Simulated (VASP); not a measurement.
Input of a VASP 6.6.1 run:

Contents of POSCAR:

```
ZnS
1.0
    3.6585588303      0.0000000000      0.0000000000
   -1.8292794152      3.1684048883      0.0000000000
    0.0000000000      0.0000000000      5.7352800000
Zn S
2 2
Direct
    0.3333333333      0.6666666667      0.0000000000
    0.6666666667      0.3333333333      0.5000000000
    0.3333333333      0.6666666667      0.3850000000
    0.6666666667      0.3333333333      0.8850000000
```

Contents of INCAR.step1:

```
ALGO = Normal
EDIFF = 1E-5
ENCUT = 550
GGA = PE
GGA_COMPAT = F
ISMEAR = 0
LASPH = T
LCHARG = F
LREAL = F
LWAVE = T
NBANDS = 26
NELM = 120
PREC = Accurate
SIGMA = 0.05
```

File INCAR.step2:

```
ALGO = Normal
EDIFF = 1E-6
ENCUT = 550
GGA_COMPAT = F
ISIF = 2
ISMEAR = 0
ISTART = 1
LASPH = T
LCHARG = F
LMIXTAU = T
LREAL = F
LWAVE = F
METAGGA = R2SCAN
NBANDS = 26
NELM = 120
PREC = Accurate
SIGMA = 0.05
```

KPOINTS

```
k-points
0
Gamma
  6 6 4
```

Potentials or basis: VASP PAW PBE potentials, release 64 (Zn, S).

Run with:

```sh
$ cat potpaw_PBE.64/Zn/POTCAR potpaw_PBE.64/S/POTCAR > POTCAR
$ cp INCAR.step1 INCAR
$ mpirun -np 1 vasp_std > vasp.out
$ cp INCAR.step2 INCAR
$ mpirun -np 1 vasp_std > vasp.out
```

(1) What does it give for the band gap on the k mesh?

(2) Predict the pressure.

(3) Predict the largest force.

Results:

(1) 3.34 eV.

(2) 18.6 GPa.

(3) 0.015 eV/Å.

Caveat: the cell differs from its parent crystal (strain -0.040 along x and y, -0.080 along z); the stress differs along the axes, from 17 to 22 GPa; the PAW data sets were made with another functional, which shifts forces and pressure a little.

Cost: the r2SCAN single point behind this (4 atoms in its input) took 2.5 min of wall time on one MPI rank of Intel Xeon 8481C. The host was shared with other jobs, which can slow a run.
